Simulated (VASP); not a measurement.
Here is a VASP 6.6.1 calculation.

File POSCAR:

```
InP
1.0
    0.0000000000      2.9499078504      2.9499078504
    2.9499078504      0.0000000000      2.9499078504
    2.9499078504      2.9499078504      0.0000000000
In P
1 1
Direct
    0.0000000000      0.0000000000      0.0000000000
    0.7500000000      0.7500000000      0.7500000000
```

The input INCAR.step1:

```
SYSTEM = InP
ALGO = Normal
EDIFF = 1E-5
ENCUT = 520
GGA = PE
ISIF = 2
ISMEAR = -1
LASPH = .True.
LCHARG = .False.
LREAL = .False.
LWAVE = .True.
NBANDS = 16
NELM = 80
PREC = Accurate
SIGMA = 0.05
```

INCAR.step2

```
SYSTEM = InP
AEXX = 0.25
ALGO = Normal
EDIFF = 1E-6
ENCUT = 520
GGA = PS
HFSCREEN = 0.207
ISIF = 2
ISMEAR = -1
ISTART = 1
LASPH = .True.
LCHARG = .False.
LHFCALC = .True.
LREAL = .False.
LWAVE = .False.
NBANDS = 16
NELM = 80
PREC = Accurate
PRECFOCK = Normal
SIGMA = 0.05
```

File KPOINTS:

```
k-points
0
Gamma
  4 4 4
  0 0 0
```

Potentials or basis: VASP PAW PBE potentials, release 64 (In_d, P).

Run with:

```bash
$ cat potpaw_PBE.64/In_d/POTCAR potpaw_PBE.64/P/POTCAR > POTCAR
$ cp INCAR.step1 INCAR
$ mpirun -np 1 vasp_std > vasp.out
$ cp INCAR.step2 INCAR
$ mpirun -np 1 vasp_std > vasp.out
```

(1) Estimate the pressure.

(2) Predict the band gap on the k mesh.

## Answers

(1) -1.8 GPa.

(2) 1.30 eV.

Caveat: the k points lie up to 0.46 Å⁻¹ apart; the PAW data sets were made with another functional, which shifts forces and pressure a little; spin-orbit coupling is left out, which moves the levels of the heavy elements.

Cost: the VASP run behind this (2 atoms in its input) took 3.6 min of wall time on one MPI rank of Intel Xeon Platinum 8488C (Sapphire Rapids). The host was shared with other jobs.
